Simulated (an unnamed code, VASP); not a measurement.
**One calculation of Ru, two programs**

```
CELL_PARAMETERS angstrom
2.67647 0.00000 0.00000
-1.33824 2.31789 0.00000
0.00000 0.00000 4.22513
ATOMIC_POSITIONS crystal
Ru 0.33333 0.66667 0.25000
Ru 0.66667 0.33333 0.75000
```

Alike in both runs: functional LDA; k mesh 18 × 18 × 8; occupations fermi-dirac, width 0.15 eV; no spin polarisation.

The unnamed code relaxed the structure, and its values are those at the end. VASP's run is a single point on that final structure, the one shown.

```csv
,VASP,unnamed code
version,VASP 6.6.1,unnamed code
potentials or method,"VASP PAW LDA potentials, release 64 (Ru_pv), cutoff 520 eV","scalar-relativistic, plane waves, PAW"
valence electrons in the cell,28,32
```

|  | VASP | unnamed code | unnamed code less VASP |
| --- | --- | --- | --- |
| gap on the k mesh at the Fermi level (eV) | none | none | - |
| pressure (GPa) | 0.9 | 0.0 | -0.92 |

LDA's correlation is that of Perdew and Zunger in VASP and of Perdew and Wang (1992) in the unnamed code. A gap of «none» marks a metal or a gap that the smearing closes. VASP's potentials hold 28 valence electrons a cell and the unnamed code's 32, so a difference there can come from the potentials and not from the codes.

How long it took:

|  | unnamed code | VASP |
| --- | --- | --- |
| wall time | 40 s | not given |
| run on | 3 threads | 1 core |
| processor | Intel Xeon at 2.6 GHz (Ice Lake) | Intel Xeon 6975P-C (Granite Rapids) |
| launch command | `dft run input.yaml --threads 3 --pin off --max-ram 6144MiB --backend cpu --events-out ev --progress --plain --runs-dir out` | `mpirun -np 1 vasp_std > vasp.out` |

Each time is that of a single run on a shared host, so it is rough. The unnamed code's time covers its whole relaxation, of 5 steps. The unnamed code was a development build.
